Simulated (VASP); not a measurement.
The system is WS2.

```
CELL_PARAMETERS angstrom
6.60721 0.00000 0.00000
0.00000 6.60721 0.00000
0.00000 0.00000 4.36076
ATOMIC_POSITIONS crystal
W 0.00000 0.00000 0.00000
W 0.50000 0.50000 0.50000
S 0.30500 0.30500 0.00000
S 0.19500 0.80500 0.50000
S 0.80500 0.19500 0.50000
S 0.69500 0.69500 0.00000
```

- Program: VASP 6.6.1
- Task: relaxation of cell and atoms
- Functional: PBE
- Potentials or basis: VASP PAW PBE potentials, release 64 (W_sv, S)
- Cutoff: 600 eV
- k mesh: 4 × 4 × 6
- Occupations: fermi-dirac, width 0.02 eV
- Spin: no spin polarisation

At the start: pressure -21.8 GPa; volume 31.73 Å³/atom.

**Question.** How do energy, volume and symmetry change on relaxing?

**Answer.** Over 18 steps the energy falls by 1539.4 meV/atom and the volume is 18.59 Å³/atom (-41.4 %); space group P4_2/mnm (No. 136, to 0.1 Å) before and after.

The path:
```
step  energy change (eV)  largest force (eV/Å)  pressure (GPa)  volume (Å³)
   1              0.0000                0.6374          -21.85       190.37
   2             -5.5051                5.2590           49.12        94.03
   3             -8.5029                1.3841           -2.33       118.29
   4             -8.5161                1.5147           -0.76       116.95
   5             -8.5155                1.6428            0.81       115.71
   6             -8.9097                0.8463            1.09       113.10
   7             -9.0436                0.3031            2.67       110.47
   8             -9.1966                0.4405           -3.17       113.67
   9             -9.2043                0.3995           -2.21       113.11
  10             -9.1985                0.2720            3.13       109.31
  11             -9.2350                0.0905            0.17       111.27
  12             -9.2350                0.0838            0.23       111.23
  13             -9.2358                0.0169           -0.16       111.59
  14             -9.2358                0.0221           -0.14       111.56
  15             -9.2361                0.0140            0.10       111.44
  16             -9.2361                0.0109            0.09       111.45
  17             -9.2361                0.0000           -0.04       111.56
  18             -9.2361                0.0022           -0.02       111.53
```

Final structure:
```xyz
6
Lattice="5.8768 0.0000 0.0000 0.0000 5.8768 0.0000 0.0000 0.0000 3.2294" Properties=species:S:1:pos:R:3 pbc="T T T"
W     0.0000    0.0000    0.0000
W     2.9384    2.9384    1.6147
S     1.6821    1.6821    0.0000
S     1.2564    4.6205    1.6147
S     4.6205    1.2564    1.6147
S     4.1948    4.1948    0.0000
```

Caveat: the volume moved by over 15 % at a fixed basis, so the end points are rough; the structure was generated, so it needn't be the stable form of WS2.

Timing: the PBE cell relaxation behind this (6 atoms in its input) took 17 min of wall time on one MPI rank of AMD EPYC 9R45 (Zen 5). The command was `mpirun -np 1 vasp_std > vasp.out`. The host was shared with other jobs, which can slow a run.
